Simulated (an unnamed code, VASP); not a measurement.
TiSe: VASP beside the unnamed code

```
Ti Se
1.0
     3.40340    0.00000    0.00000
     0.00000    3.40340    0.00000
     0.00000    0.00000    3.40340
Ti Se
1 1
Direct
  0.00000 0.00000 0.00000
  0.50000 0.50000 0.50000
```

Alike in both runs: task single point; functional PBE-based screened hybrid with a share of 0.05 of exact exchange and HFSCREEN = 0.2; k mesh 4 × 4 × 4; occupations fermi-dirac, width 0.05 eV; no spin polarisation.

```csv
,VASP,unnamed code
version,VASP 6.6.1,unnamed code
potentials or method,"VASP PAW PBE potentials, release 64 (Ti_sv, Se)",unnamed-code PAW
plane-wave cutoff (eV),520,420
valence electrons in the cell,18,28
```

```tsv
	VASP	unnamed code	unnamed code less VASP
gap on the k mesh at the Fermi level (eV)	none	none	-
pressure (GPa)	-14.1	-14.2	-0.06
```

VASP's potentials were made for PBE, not for PBE-based screened hybrid. A gap of «none» marks a metal or a gap that the smearing closes. VASP's potentials hold 18 valence electrons a cell and the unnamed code's 28, so a difference there can come from the potentials and not from the codes.

The k mesh is coarse, so the values compare programs but aren't converged.

How long it took:

- unnamed code: 13 s of wall time on 1 NVIDIA H100 GPU, with 2 threads of an AMD EPYC 7R13 (Zen 3).

Each time is that of a single run on a host shared with other jobs, which can slow it. A time includes anything else that the run computed. The unnamed code was a development build.
